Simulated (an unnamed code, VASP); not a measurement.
**FeCo: VASP beside the unnamed code**

File INCAR:

```
SYSTEM = FeCo
ALGO = Normal ; EDIFF = 1E-6
ENCUT = 600 ; GGA = PE
GGA_COMPAT = .False. ; ISIF = 2
ISMEAR = 0 ; ISPIN = 2
LASPH = .True. ; LCHARG = .False.
LMAXMIX = 4 ; LORBIT = 11
LREAL = .False. ; LWAVE = .False.
MAGMOM = 2.5 -1.5 ; NBANDS = 20
NELM = 200 ; PREC = Accurate
SIGMA = 0.05
```

File KPOINTS:

```
k-points
0
Gamma
  16 16 16
  0 0 0
```

File POSCAR:

```
FeCo
1.0
    2.8455196141      0.0000000000      0.0000000000
    0.0000000000      2.8455196141      0.0000000000
    0.0000000000      0.0000000000      2.8455196141
Fe Co
1 1
Direct
    0.5000000000      0.5000000000      0.5000000000
    0.0000000000      0.0000000000      0.0000000000
```

Input for the unnamed code:

```yaml
crystal:
  lattice:
    - [2.8455196141, 0.0, 0.0]
    - [0.0, 2.8455196141, 0.0]
    - [0.0, 0.0, 2.8455196141]
  atoms:
    - { symbol: Fe, position: [0.5, 0.5, 0.5], spin: 2.5 }
    - { symbol: Co, position: [0.0, 0.0, 0.0], spin: -1.5 }
basis:
  ecutwfc: 420
  ecutrho_ratio: 4
kpoints:
  mp_grid: { grid: [16, 16, 16] }
hamiltonian:
  xc: pbe
scf:
  occupations: { method: gaussian, width: 0.05 }
  lower_state_search: "off"
output:
  forces: true
  stress: true
  eigenvalues: true
  populations: true
magnetization:
  spin_polarized: true
```

Alike in both runs: task single point; functional PBE; k mesh 16 × 16 × 16; occupations gaussian, width 0.05 eV; collinear spin.

|  | VASP | unnamed code |
| --- | --- | --- |
| version | VASP 6.6.1 | unnamed code |
| potentials or method | VASP PAW PBE potentials, release 64 (Fe, Co) | scalar-relativistic, plane waves, PAW |
| plane-wave cutoff (eV) | 600 | 420 |
| valence electrons in the cell | 17 | 33 |

|  | VASP | unnamed code | unnamed code less VASP |
| --- | --- | --- | --- |
| gap on the k mesh at the Fermi level (eV) | none | none | - |
| pressure (GPa) | -12.8 | 0.0 | +12.85 |
| net moment per atom (μB) | 0.13 | 2.28 | +2.141 |
| size of the moment on the site where the two differ most (μB) | 0.99 | 2.82 | +1.827 |

The net moments are unlike, so the other rows may belong to different states. Site moments also hang on the region over which each program counts them. A gap of «none» marks a metal or a gap that the smearing closes. VASP's potentials hold 17 valence electrons a cell and the unnamed code's 33, so a difference there can come from the potentials and not from the codes. The unnamed code's warnings: seeded moment not kept.

Time and hardware:

|  | VASP | unnamed code |
| --- | --- | --- |
| wall time | not given | 10 s |
| run on | 1 core | 2 threads |
| processor | Intel Xeon 6975P-C (Granite Rapids) | Arm Neoverse V2 |
| launch command | `mpirun -np 1 vasp_std > vasp.out` | `dft run input.yaml --threads 2 --pin off --max-ram 5120MiB --backend cpu --events-out ev --progress --plain --runs-dir out` |

Each run was timed once on a shared host, so it is rough. A time includes anything else that the run computed. The unnamed code was a development build. These times show the scale of the cost.
